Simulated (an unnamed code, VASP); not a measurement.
## One calculation of VOsC6N6, two programs

```
CELL_PARAMETERS angstrom
0.00000 5.21366 5.21366
5.21366 0.00000 5.21366
5.21366 5.21366 0.00000
ATOMIC_POSITIONS crystal
V 0.00000 0.00000 0.00000
Os 0.50000 0.50000 0.50000
C 0.80246 0.19754 0.19754
C 0.19754 0.80246 0.19754
C 0.19754 0.19754 0.80246
C 0.19754 0.80246 0.80246
C 0.80246 0.19754 0.80246
C 0.80246 0.80246 0.19754
N 0.68998 0.31002 0.31002
N 0.31002 0.68998 0.31002
N 0.31002 0.31002 0.68998
N 0.31002 0.68998 0.68998
N 0.68998 0.31002 0.68998
N 0.68998 0.68998 0.31002
```

Alike in both runs: functional PBE; k mesh 4 × 4 × 4; occupations gaussian, width 0.1 eV; collinear spin.

The unnamed code relaxed the structure, and its values are those at the end. VASP's run is a single point on that final structure, the one shown.

|  | VASP | unnamed code |
| --- | --- | --- |
| version | VASP 6.6.1 | unnamed code |
| potentials or method | VASP PAW PBE potentials, release 64 (V_sv, Os, C, N) | scalar-relativistic, plane waves, PAW |
| plane-wave cutoff (eV) | 520 | 420 |
| valence electrons in the cell | 75 | 83 |

|  | VASP | unnamed code | unnamed code less VASP |
| --- | --- | --- | --- |
| gap on the k mesh at the Fermi level (eV) | none | none | - |
| pressure (GPa) | 0.9 | 0.3 | -0.61 |
| rms of the force components (eV/Å) | 0.143 | 0.008 | -0.1358 |
| net moment per atom (μB) | 0.07 | 0.07 | 0.000 |
| size of the moment on the site where the two differ most (μB) | 1.26 | 1.02 | -0.243 |

Site moments also hang on the region over which each program counts them. A gap of «none» marks a metal or a gap that the smearing closes. One of these differences is far larger than is usual between the two programs; its cause wasn't traced. VASP's potentials hold 75 valence electrons a cell and the unnamed code's 83, so a difference there can come from the potentials and not from the codes. The unnamed code's warnings: seeded moment not kept.

Spin-orbit coupling is off throughout. Noted on VASP's run: the standard files for N, O and F lose accuracy on very short bonds.

Run times:

|  | unnamed code | VASP |
| --- | --- | --- |
| wall time | 257 s | not given |
| run on | 1 thread | 1 core |
| processor | Intel Xeon at 2.5 GHz (Skylake/Cascade Lake) | Intel Xeon 6975P-C (Granite Rapids) |
| launch command | `dft run input.yaml --threads 1 --pin off --max-ram 2560MiB --backend cpu --events-out ev --progress --plain --runs-dir out` | `mpirun -np 1 vasp_std > vasp.out` |

Each run was timed once on a shared host, so it is rough. The unnamed code's time covers its whole relaxation, of 5 steps. The unnamed code was a development build. These times show the scale of the cost.
